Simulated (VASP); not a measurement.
GeB2Ru3: single point with r2SCAN

Crystal: GeB2Ru3.

```
Ge Ru B
1.0
     2.52406    4.37180    0.00000
    -2.52406    4.37180    0.00000
     0.00000    0.00000    3.15884
Ge Ru B
1 3 2
Direct
  0.00000 0.00000 0.00000
  0.50000 0.50000 0.50000
  0.50000 0.00000 0.50000
  0.00000 0.50000 0.50000
  0.33330 0.33340 0.00000
  0.66660 0.66670 0.00000
```

```yaml
Program: VASP 6.6.1
Task: single point
Functional: r2SCAN
Potentials_or_basis: VASP PAW PBE potentials, release 64 (Ge_d, Ru_pv, B)
Cutoff: 550 eV
k_mesh: 4 × 4 × 6
Occupations: fermi-dirac, width 0.1 eV
Spin: no spin polarisation
```

```yaml
Pressure: 24.1 GPa
Band_gap_on_the_k_mesh: zero (bands 31 and 32 overlap by 0.32 eV)
```

Stress tensor (GPa, compression positive):
```
35.13  0.00  0.00
 0.00 35.15  0.00
 0.00  0.00  2.05
```

Levels at points of the mesh, in eV from the Fermi level:
```tsv
k point	band 29	band 30	band 31	band 32	band 33	band 34
(0.00, 0.00, 0.00)	-0.08	0.20	0.20	0.35	0.39	0.54
(0.50, 0.00, 0.00)	-1.29	-1.12	-0.42	0.28	2.01	2.67
(0.50, 0.50, 0.00)	-1.29	-1.12	-0.42	0.28	2.01	2.67
(0.00, 0.00, 0.50)	-0.96	-0.39	-0.04	-0.04	1.07	1.07
(0.50, 0.00, 0.50)	-0.76	-0.12	-0.04	-0.04	0.19	0.93
(0.50, 0.50, 0.50)	-0.76	-0.12	-0.04	-0.04	0.19	0.93
```

Wall time 6.5 min on 1 thread of Intel(R) Xeon(R) Processor (Emerald Rapids) (shared host), peak memory 0.25 GiB.

Caveat: the stress differs along the axes, from 2 to 35 GPa; the PAW data sets were made with another functional, which shifts forces and pressure a little.
